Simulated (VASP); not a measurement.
Wanted: the native input for a VASP 6.6.1 run.

* Task: single point
* Functional: PBE
* Potentials or basis: VASP PAW PBE potentials, release 64 (Cd, Se, S)
* Cutoff: 520 eV
* k mesh: 8 × 8 × 4
* Occupations: gaussian, width 0.02 eV
* Spin: no spin polarisation
* Dipole correction: no
* Further INCAR settings: ALGO = Normal; EDIFF = 1e-06; NBANDS = 46

The structure of Cd4Se3S lies in POSCAR:

```
Cd4Se3S
1.0
    4.3365107000      0.0000000000      0.0000000000
    0.0000000000      4.3365107000      0.0000000000
    0.0000000000      0.0000000000     12.2326173000
Cd Se S
4 3 1
Direct
    0.5000000000      0.0000000000      0.8843510000
    0.0000000000      0.5000000000      0.1156490000
    0.5000000000      0.0000000000      0.3716570000
    0.0000000000      0.5000000000      0.6283430000
    0.5000000000      0.5000000000      0.2435710000
    0.0000000000      0.0000000000      0.5000000000
    0.5000000000      0.5000000000      0.7564290000
    0.0000000000      0.0000000000      0.0000000000
```

These files were run (other wordings do the same):

INCAR

```
SYSTEM = Cd4Se3S
  PREC = Accurate
  ENCUT = 520
  EDIFF = 1E-6
  ISMEAR = 0
  SIGMA = 0.02
  LREAL = .FALSE.
  LASPH = .TRUE.
  NELM = 100
  ALGO = Normal
  ISIF = 2
  LWAVE = .FALSE.
  LCHARG = .TRUE.
  GGA = PE
  LELF = .TRUE.
  LVHAR = .TRUE.
  NBANDS = 46
```

KPOINTS

```
Automatic mesh
0
G
  8 8 4
  0 0 0
```

Potentials or basis: VASP PAW PBE potentials, release 64 (Cd, Se, S).

Command:

```sh
$ cat potpaw_PBE.64/Cd/POTCAR potpaw_PBE.64/Se/POTCAR potpaw_PBE.64/S/POTCAR > POTCAR
$ mpirun -np 1 vasp_std > vasp.out
```

It gave:

```json
{
 "Pressure": "0.3 GPa",
 "Largest force": "0.003 eV/Å",
 "Band gap on the k mesh": "0.59 eV"
}
```

Caveat: semilocal functionals underestimate gaps, and a narrow one can read as zero.

It took 7.4 min on 1 thread of Intel(R) Xeon(R) Processor (Emerald Rapids), on a shared host, peak memory 0.54 GiB.
